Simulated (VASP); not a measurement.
K, 3 atoms in the cell. The structure is hexagonal, space group P6/mmm (No. 191). Conventional cell: a = 7.548 Å, b = 7.548 Å, c = 4.486 Å, α = 90.00°, β = 90.00°, γ = 120.00°. K (site symmetry 6/mmm) has 14 K at 4.49 to 4.90 Å within 5.9 Å. K (site symmetry -6m2) has 11 K at 4.36 to 4.90 Å within 5.7 Å. This isn't the form of K at room conditions, which is bcc.

- Program: VASP 6.6.1
- Task: single point
- Functional: r2SCAN
- Potentials or basis: VASP PAW PBE potentials, release 64 (K_sv)
- Cutoff: 550 eV
- k mesh: 6 × 6 × 8
- Occupations: fermi-dirac, width 0.1 eV
- Spin: no spin polarisation
- Dipole correction: no
- Further INCAR settings: ALGO = Normal; EDIFF = 1e-06; NBANDS = 20

Potentials or basis: VASP PAW PBE potentials, release 64 (K_sv).

The run is started by

```sh
$ cat potpaw_PBE.64/K_sv/POTCAR > POTCAR
$ cp INCAR.step1 INCAR
$ mpirun -np 1 vasp_std > vasp.out
$ cp INCAR.step2 INCAR
$ mpirun -np 1 vasp_std > vasp.out
```

Hardware: 1 thread of Oxide Virtual Turin-like Processor, on a shared host.

Task: How long does it take, and how much memory?

Result: Wall time 22 min on 1 thread of Oxide Virtual Turin-like Processor, on a shared host, peak memory 0.4 GiB. Counts: k points 35.
